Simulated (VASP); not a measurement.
# ErO (F-43m) in VASP: single point with PBE

Aim: the single point of ErO with PBE.

All numbers are computed with VASP 6.6.1; they aren't measurements. Logs are shortened: lines on timing, memory, paths and dates and some standing lists are left out, and cuts for length are marked.

## Step 1: The cell of the first run

It takes space group F-43m (No. 216, cubic). Conventional cell: a = 5.004 Å, b = 5.004 Å, c = 5.004 Å, α = 90.00°, β = 90.00°, γ = 90.00°. Er (site symmetry -43m) has 4 O at 2.17 Å within 2.9 Å. O (site symmetry -43m) has 4 Er at 2.17 Å within 2.9 Å.

## Step 2: Single point, PBE, collinear spin, ferromagnetic start

The input, INCAR:

```
ALGO     = Normal         # electronic algorithm
EDIFF    = 1E-6           # SCF threshold, eV
ENCUT    = 600            # plane-wave cutoff, eV
GGA      = PE             # functional
GGA_COMPAT= False        
ISIF     = 2              # what is computed and relaxed
ISMEAR   = -1             # smearing method
ISPIN    = 2              # spin polarisation
LASPH    = True           # aspherical terms in the spheres
LCHARG   = False          # write CHGCAR
LMAXMIX  = 6              # l up to which the mixer works
LORBIT   = 11             # projections on sites
LREAL    = False          # projectors in reciprocal space
LWAVE    = False          # write WAVECAR
MAGMOM   = 4.5 0          # initial moments
NBANDS   = 25             # bands
NELM     = 200            # most SCF steps
PREC     = Accurate       # precision mode
SIGMA    = 0.05           # smearing width, eV
```

The input, KPOINTS:

```
k-points
0
Gamma
  9 9 9
```

The input, POSCAR:

```
ErO
1.0
    0.0000000000      2.5020698400      2.5020698400
    2.5020698400      0.0000000000      2.5020698400
    2.5020698400      2.5020698400      0.0000000000
Er O
1 1
Direct
    0.0000000000      0.0000000000      0.0000000000
    0.2500000000      0.2500000000      0.2500000000
```

Potentials or basis: VASP PAW PBE potentials, release 64 (Er, O).

Command:

```console
$ cat potpaw_PBE.64/Er/POTCAR potpaw_PBE.64/O/POTCAR > POTCAR
$ mpirun -np 1 vasp_std > vasp.out
```

OUTCAR:

```text
EDIFF = 1E-6
   ENCUT = 600
   GGA = PE
   ISIF = 2
   ISMEAR = -1
   ISPIN = 2
   LASPH = True
   LORBIT = 11
   LREAL = False
   NELM = 200
   PREC = Accurate

 ion  position               nearest neighbor table
   1  0.000  0.000  0.000-   2 2.17   2 2.17   2 2.17   2 2.17
   2  0.250  0.250  0.250-   1 2.17   1 2.17   1 2.17   1 2.17

  LATTYP: Found a face centered cubic cell.
 ALAT       =     5.0041396800

  Lattice vectors:

 A1 = (   0.0000000000,   2.5020698400,   2.5020698400)
 A2 = (   2.5020698400,   0.0000000000,   2.5020698400)
 A3 = (   2.5020698400,   2.5020698400,   0.0000000000)

Analysis of symmetry for initial positions (statically):
=====================================================================
 Subroutine PRICEL returns:
 Original cell was already a primitive cell.

 Routine SETGRP: Setting up the symmetry group for a
 face centered cubic supercell.

 Subroutine GETGRP returns: Found 24 space group operations
 (whereof 24 operations were pure point group operations)
 out of a pool of 48 trial point group operations.

The static configuration has the point symmetry T_d .

Analysis of symmetry for dynamics (positions and initial velocities):
=====================================================================
 Subroutine PRICEL returns:
 Original cell was already a primitive cell.

 Routine SETGRP: Setting up the symmetry group for a
 face centered cubic supercell.

 Subroutine GETGRP returns: Found 24 space group operations
 (whereof 24 operations were pure point group operations)
 out of a pool of 48 trial point group operations.

The dynamic configuration has the point symmetry T_d .

Analysis of structural, dynamic, and magnetic symmetry:
=====================================================================
 Subroutine PRICEL returns:
 Original cell was already a primitive cell.

 Routine SETGRP: Setting up the symmetry group for a
 face centered cubic supercell.

 Subroutine GETGRP returns: Found 24 space group operations
 (whereof 24 operations were pure point group operations)
 out of a pool of 48 trial point group operations.

The overall configuration has the point symmetry T_d .

 Subroutine INISYM returns: Found 24 space group operations
 (whereof 24 operations are pure point group operations),
 and found     1 'primitive' translations

----------------------------------------------------------------------------------------

                                     Primitive cell

  volume of cell :      31.3277

  direct lattice vectors                    reciprocal lattice vectors
     0.000000000  2.502069840  2.502069840    -0.199834550  0.199834550  0.199834550
     2.502069840  0.000000000  2.502069840     0.199834550 -0.199834550  0.199834550
     2.502069840  2.502069840  0.000000000     0.199834550  0.199834550 -0.199834550

  length of vectors
     3.538461102  3.538461102  3.538461102     0.346123593  0.346123593  0.346123593

  position of ions in fractional coordinates (direct lattice)
     0.000000000  0.000000000  0.000000000
     0.250000000  0.250000000  0.250000000

  ion indices of the primitive-cell ions
   primitive index   ion index
                 1           1
                 2           2

----------------------------------------------------------------------------------------

 KPOINTS: k-points

Automatic generation of k-mesh.
 Grid dimensions read from file:
 generate k-points for:    9    9    9

 Generating k-lattice:

  Cartesian coordinates                     Fractional coordinates (reciprocal lattice)
    -0.022203839  0.022203839  0.022203839     0.111111111  0.000000000  0.000000000
     0.022203839 -0.022203839  0.022203839     0.000000000  0.111111111  0.000000000
     0.022203839  0.022203839 -0.022203839     0.000000000  0.000000000  0.111111111

  Length of vectors
     0.038458177  0.038458177  0.038458177

  Shift w.r.t. Gamma in fractional coordinates (k-lattice)
     0.000000000  0.000000000  0.000000000

 Subroutine IBZKPT returns following result:
 ===========================================

 Found     35 irreducible k-points:

 Following reciprocal coordinates:
            Coordinates               Weight
  0.000000  0.000000  0.000000      1.000000
  0.111111  0.000000  0.000000      8.000000
  0.222222  0.000000  0.000000      8.000000
  0.333333  0.000000  0.000000      8.000000
  0.444444  0.000000  0.000000      8.000000
  0.111111  0.111111  0.000000      6.000000
[... 16 lines left out ...]
 -0.333333  0.333333  0.000000     12.000000
  0.444444  0.444444  0.000000      6.000000
 [... further k-points ...]
   k-points           NKPTS =     35   k-points in BZ     NKDIM =     35   number of bands    NBANDS=     25
   number of dos      NEDOS =    301   number of ions     NIONS =      2
   total plane-waves  NPLWV =  21952
   dimension x,y,z NGX =    28 NGY =   28 NGZ =   28
   dimension x,y,z NGXF=    56 NGYF=   56 NGZF=   56
   ions per type =               1   1
   NGX,Y,Z   is equivalent  to a cutoff of  13.16, 13.16, 13.16 a.u.
   NGXF,Y,Z  is equivalent  to a cutoff of  26.31, 26.31, 26.31 a.u.
 SYSTEM =  unknown system
   PREC   = accura    normal or accurate (medium, high low for compatibility)
   ISTART =      0    job   : 0-new  1-cont  2-samecut
   ICHARG =      2    charge: 1-file 2-atom 10-const
   ISPIN  =      2    spin polarized calculation?
   LNONCOLLINEAR =      F non collinear calculations
   LSORBIT =      F    spin-orbit coupling
   LASPH  =      T    aspherical Exc in radial PAW
   ENCUT  =  600.0 eV  44.10 Ry    6.64 a.u.   7.07  7.07  7.07*2*pi/ulx,y,z
   NELM   =    200;   NELMIN=  2; NELMDL= -5     # of ELM steps
   EDIFF  = 0.1E-05   stopping-criterion for ELM
   LREAL  =      F    real-space projection
   EDIFFG = 0.1E-04   stopping-criterion for IOM
   NSW    =      0    number of steps for IOM
   IBRION =     -1    ionic relax: 0-MD 1-quasi-New 2-CG
   NFREE  =      0    steps in history (QN), initial steepest desc. (CG)
   ISIF   =      2    stress and relaxation
   ISYM   =      2    0-nonsym 1-usesym 2-fastsym
   POTIM  = 0.5000    time-step for ionic-motion
   TEBEG  =    0.0;   TEEND  =   0.0 temperature during run
   PSTRESS=    0.0 pullay stress
   NELECT =      28.0000    total number of electrons
   NUPDOWN=      -1.0000    fix difference up-down
   EMIN   =  10.00;   EMAX   =-10.00  energy-range for DOS
   EFERMI =   0.00;   METHOD = LEGACY
   ISMEAR =    -1;   SIGMA  =   0.05  broadening in eV -4-tet -1-fermi 0-gaus
   EFERMI_NEDOS =   21; number of points for ismear=-14 and -15
   IALGO  =     38    algorithm
   IMIX   =      4    mixing-type and parameters
     AMIX     =   0.40;   BMIX     =  1.00
     AMIX_MAG =   1.60;   BMIX_MAG =  1.00
  volume/ion in A,a.u.               =      15.66       105.70
  Fermi-wavevector in a.u.,A,eV,Ry     =   1.576951  2.980004 33.834602  2.486773
  Thomas-Fermi vector in A             =   2.677706
   LORBIT       =     11    0 simple, 1 ext, 2 COOP (PROOUT), +10 PAW based schemes
   GGA     = PE    functional components
   LHFCALC =     F    Hartree Fock is set to
   AEXX    =    0.0000 exact exchange contribution
   IVDW    =     0    specifies the selected vdW correction
   LEPSILON=     F    determine dielectric tensor
   LRPA    =     F    only Hartree local field effects (RPA)
 spin polarized calculation
  energy-cutoff  :      600.00
  volume of cell :       31.33
 maximum number of plane-waves:      1063
   NGX = 15   NGY = 15   NGZ = 15

 number of electron      27.9999996 magnetization       2.0424334

 Free energy of the ion-electron system (eV)
  ---------------------------------------------------
  ext. energy  EPLUGINS =         0.00000000
  ---------------------------------------------------
  free energy    TOTEN  =       -15.40114936 eV

  energy without entropy =      -15.33844495  energy(sigma->0) =      -15.36979715

 E-fermi :   4.7795     XC(G=0): -11.1239

 val. band max:        4.7782062965   @ k =   0.4444   0.3333   0.1111
 cond. band min:       4.7816184798   @ k =  -0.2222   0.3333   0.1111
 fundamental gap:      0.0034121833
 Fermi energy:         4.7794537096

 spin component 1

 k-point     1 :       0.0000    0.0000    0.0000
  band No.  band energies     occupation
      1     -44.6882      1.00000
      2     -18.6189      1.00000
      3     -18.6189      1.00000
      4     -18.6189      1.00000
      5     -15.7015      1.00000
      6      -1.7682      1.00000
[... 17 lines left out ...]
     24      18.6570      0.00000
     25      18.6717      0.00000
[... 621 lines left out ...]
      3     -18.9351      1.00000
      4     -18.9351      1.00000
      5     -14.0021      1.00000
      6      -2.5369      1.00000
[... 17 lines left out ...]
     24      17.8208      0.00000
     25      19.7624      0.00000

 [... further k-points ...]

 spin component 2

 k-point     1 :       0.0000    0.0000    0.0000
  band No.  band energies     occupation
      1     -43.7110      1.00000
      2     -17.9668      1.00000
      3     -17.9668      1.00000
      4     -17.9668      1.00000
      5     -15.6668      1.00000
      6      -1.7322      1.00000
[... 17 lines left out ...]
     24      18.5679      0.00000
     25      18.5679      0.00000
[... 621 lines left out ...]
      3     -18.3152      1.00000
      4     -18.3152      1.00000
      5     -13.7843      1.00000
      6      -2.5538      1.00000
[... 17 lines left out ...]
     24      17.6077      0.00000
     25      19.6960      0.00000

 [... further k-points ...]

------------------------ aborting loop because EDIFF is reached ----------------------------------------

  FORCE on cell =-STRESS in cart. coord.  units (eV):
  Direction    XX          YY          ZZ          XY          YZ          ZX
  --------------------------------------------------------------------------------------
  -------------------------------------------------------------------------------------
  Total        3.6455226      3.6455226      3.6455226      0.0000000     -0.0000000      0.0000000
  in kB      186.4412882    186.4412882    186.4412882      0.0000000     -0.0000000      0.0000000
  external PRESSURE =     186.4412882 kB  Pullay stress =       0.0000000 kB

 VOLUME and BASIS-vectors are now :
 -----------------------------------------------------------------------------
  energy-cutoff  :      600.00
  volume of cell :       31.33
      direct lattice vectors                 reciprocal lattice vectors
     0.000000000  2.502069840  2.502069840    -0.199834550  0.199834550  0.199834550
     2.502069840  0.000000000  2.502069840     0.199834550 -0.199834550  0.199834550
     2.502069840  2.502069840  0.000000000     0.199834550  0.199834550 -0.199834550

 POSITION                                       TOTAL-FORCE (eV/Angst)
 -----------------------------------------------------------------------------------
      0.00000      0.00000      0.00000         0.000000      0.000000      0.000000
      1.25103      1.25103      1.25103        -0.000000     -0.000000     -0.000000
 -----------------------------------------------------------------------------------
    total drift:                               -0.000000     -0.000000     -0.000000

  FREE ENERGIE OF THE ION-ELECTRON SYSTEM (eV)
  ---------------------------------------------------
  free  energy   TOTEN  =       -15.4011493566 eV

  energy  without entropy=      -15.3384449506  energy(sigma->0) =      -15.36979715

 total charge

# of ion       s       p       d       f       tot
--------------------------------------------------
    1        2.086   5.848   0.529  11.403  19.866
    2        1.569   3.509   0.000   0.000   5.078
--------------------------------------------------
tot          3.655   9.357   0.529  11.403  24.944

 magnetization (x)

# of ion       s       p       d       f       tot
--------------------------------------------------
    1       -0.005  -0.040  -0.059   2.362   2.259
    2       -0.002   0.018   0.000   0.000   0.016
--------------------------------------------------
tot         -0.006  -0.022  -0.059   2.362   2.275
```

Wall time 4.6 min (1 thread of Intel Xeon 8481C, shared host); peak memory 0.22 GiB.

What came out:

* Free energy: -15.4011 eV
* Pressure: 18.6 GPa
* Net moment: 2.04 μB per cell
* Site moments: Er +2.26; O +0.02 μB
* Valence electrons inside the program's atomic spheres: Er 19.87; O 5.08

Levels at points of the mesh, in eV from the Fermi level:
Spin up:
```csv
k point,band 12,band 13,band 14,band 15,band 16,band 17,band 18,band 19
"(0.00, 0.00, 0.00)",-2.58,-1.86,-1.86,-1.86,-0.76,4.25,4.25,6.72
```
Spin down:
```csv
k point,band 9,band 10,band 11,band 12,band 13,band 14,band 15,band 16,band 17,band 18
"(0.00, 0.00, 0.00)",-2.74,-0.63,-0.63,-0.63,-0.26,0.16,0.16,0.16,4.34,4.34
```

Caveat: the magnetic or orbital state may not be the lowest; the cell stands under pressure; spin-orbit coupling is left out, which moves the levels of the heavy elements; semilocal functionals describe open f shells poorly, which spoils levels, moments and volumes. The state reached can hang on the start; a lower one may exist.
